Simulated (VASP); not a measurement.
Input of a VASP 6.6.1 run:

File INCAR:

```
ALGO = Normal
EDIFF = 1E-6
ENCUT = 750
GGA = PE
GGA_COMPAT = F
ISIF = 2
ISMEAR = 0
LASPH = T
LCHARG = F
LREAL = F
LWAVE = F
NBANDS = 34
NELM = 120
PREC = Accurate
SIGMA = 0.1
```

KPOINTS

```
k-points
0
Gamma
  12 12 4
```

POSCAR

```
Li5Ge2N
1.0
    4.6789029265     -1.4578322853      0.0190698977
    4.6789029265      1.4578322853      0.0190698977
   -0.4910644154      0.0000000000      7.6143263523
Li Ge N
5 2 1
Direct
    0.7734295802      0.7734295802      0.6553446068
    0.6140153630      0.6140153630      0.1128904100
    0.5051773102      0.5051773102      0.5319866532
    0.9080067356      0.9080067356      0.2510724446
    0.3004329193      0.3004329193      0.9486697813
    0.2041889230      0.2041889230      0.3758243984
    0.0292304034      0.0292304034      0.8401519899
    0.6644860000      0.6644860000      0.8660596860
```

Potentials or basis: VASP PAW PBE potentials, release 64 (Li_sv, Ge_d, N).

Launch:

```console
$ cat potpaw_PBE.64/Li_sv/POTCAR potpaw_PBE.64/Ge_d/POTCAR potpaw_PBE.64/N/POTCAR > POTCAR
$ mpirun -np 1 vasp_std > vasp.out
```

(1) Estimate the band gap on the k mesh.

(2) Estimate the largest force.

(3) Predict the pressure.

## Answers

(1) zero (bands 24 and 25 overlap by 1.01 eV).

(2) 0.012 eV/Å.

(3) 4.3 GPa.

Caveat: the cell stands under pressure.

Cost: the PBE single point behind this (8 atoms in its input) took 39 min on one MPI rank of Intel Xeon 8259CL. The host was shared, so the time is rough.
